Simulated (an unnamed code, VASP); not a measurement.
## InSb: VASP beside the unnamed code

The input INCAR:

```
SYSTEM = InSb
ALGO     = Normal         ! electronic algorithm
EDIFF    = 1E-7           ! SCF threshold, eV
EDIFFG   = -0.05          ! ionic threshold
ENCUT    = 500            ! plane-wave cutoff, eV
GGA      = PS             ! functional
GGA_COMPAT= .False.      
IBRION   = 2              ! ionic algorithm
ISIF     = 3              ! what is computed and relaxed
ISMEAR   = 0              ! smearing method
LASPH    = .True.         ! aspherical terms in the spheres
LCHARG   = .False.        ! write CHGCAR
LREAL    = .False.        ! projectors in reciprocal space
LWAVE    = .False.        ! write WAVECAR
NELM     = 120            ! most SCF steps
NELMIN   = 4            
NSW      = 80             ! ionic steps
PREC     = Accurate       ! precision mode
SIGMA    = 0.1            ! smearing width, eV
```

File KPOINTS:

```
k-points
0
Gamma
  6 6 6
  0 0 0
```

Contents of POSCAR:

```
InSb
1.0
    0.0000000000      2.7444885247      2.7444885247
    2.7444885247      0.0000000000      2.7444885247
    2.7444885247      2.7444885247      0.0000000000
In Sb
1 1
Direct
    0.5000000000      0.5000000000      0.5000000000
    0.0000000000      0.0000000000      0.0000000000
```

Input for the unnamed code:

```yaml
crystal:
  lattice:
    - [0.0, 2.7444885247, 2.7444885247]
    - [2.7444885247, 0.0, 2.7444885247]
    - [2.7444885247, 2.7444885247, 0.0]
  atoms:
    - { symbol: In, position: [0.5, 0.5, 0.5] }
    - { symbol: Sb, position: [0.0, 0.0, 0.0] }
basis:
  ecutwfc: 420
kpoints:
  mp_grid: { grid: [6, 6, 6] }
hamiltonian:
  xc: pbesol
scf:
  occupations: { method: gaussian, width: 0.1 }
output:
  forces: true
  stress: true
  eigenvalues: true
relax:
  adjacent_minimum: "off"
  f_tol: 0.05
  max_steps: 60
  cell: { stress_tol: 0.5 }
```

Alike in both runs: task relaxation of cell and atoms; functional PBEsol; k mesh 6 × 6 × 6; occupations gaussian, width 0.1 eV; no spin polarisation.

|  | VASP | unnamed code |
| --- | --- | --- |
| version | VASP 6.6.1 | unnamed code |
| potentials or method | VASP PAW PBE potentials, release 64 (In_d, Sb), cutoff 500 eV | scalar-relativistic, plane waves, PAW |
| valence electrons in the cell | 18 | 28 |

```csv
,VASP,unnamed code,unnamed code less VASP
"gap on the k mesh at the Fermi level, each at its own relaxed structure (eV)",none,none,-
relaxed volume (Å³/atom),27.63,27.54,-0.095
relaxed cell length with the largest relative difference (Å),4.276,4.271,-0.0049
```

VASP's potentials were made for PBE, not for PBEsol. A gap of «none» marks a metal or a gap that the smearing closes. VASP's potentials hold 18 valence electrons a cell and the unnamed code's 28, so a difference there can come from the potentials and not from the codes.

Spin-orbit coupling is off throughout. Noted on VASP's run: the volume moved by over 15 %.
